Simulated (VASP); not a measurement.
Wanted: the native input for a VASP 6.6.1 run.

```yaml
Task: single point
Functional: PBE
Potentials_or_basis: VASP PAW PBE potentials, release 64 (Ti_sv, C)
Cutoff: 520 eV
k_mesh: 14 × 14 × 14
Occupations: gaussian, width 0.15 eV
Spin: no spin polarisation
Dipole_correction: no
Further_INCAR_settings: ALGO = Normal; EDIFF = 1e-06; NBANDS = 42
```

The structure of TiC lies in POSCAR:

```
TiC
1.0
    4.3329230482      0.0000000000      0.0000000000
    0.0000000000     -4.3329230482      0.0000000000
    0.0000000000      0.0000000000     -4.3329230482
Ti C
4 4
Direct
    0.0000000000      1.0000000000      1.0000000000
    0.5000000000      0.5000000000      1.0000000000
    0.5000000000      1.0000000000      0.5000000000
    0.0000000000      0.5000000000      0.5000000000
    0.5000000000      0.0000000000     -0.0369265732
    0.0000000000      0.5000000000      0.0000000000
    0.0000000000      0.0000000000      0.5000000000
    0.5000000000      0.5000000000      0.5000000000
```

This cell differs from its parent crystal: atom 5 (C) moved +0.160 Å along Cartesian [0 0 1].

One way to write it, as run:

INCAR

```
  ALGO = Normal
  EDIFF = 1E-6
  ENCUT = 520
  GGA = PE
  ISIF = 2
  ISMEAR = 0
  LASPH = T
  LCHARG = F
  LREAL = F
  LWAVE = F
  NBANDS = 42
  NELM = 100
  PREC = Accurate
  SIGMA = 0.15
```

KPOINTS

```
k-points
0
Gamma
  14 14 14
```

Potentials or basis: VASP PAW PBE potentials, release 64 (Ti_sv, C).

Launch:

```bash
$ cat potpaw_PBE.64/Ti_sv/POTCAR potpaw_PBE.64/C/POTCAR > POTCAR
$ mpirun -np 1 vasp_std > vasp.out
```

It gave:

The pressure is 1.0 GPa, the largest force is 2.044 eV/Å and the band gap on the k mesh is zero (bands 32 and 33 overlap by 0.68 eV).

Caveat: the cell differs from its parent crystal (atom 5 (C) moved +0.160 Å along Cartesian [0 0 1]); forces of over 1 eV/Å act on the atoms, so gaps and moduli don't describe the material at rest.

Run time: 7.7 min on 1 thread of Intel(R) Xeon(R) Platinum 8488C (Sapphire Rapids), on a shared host, peak memory 0.74 GiB.
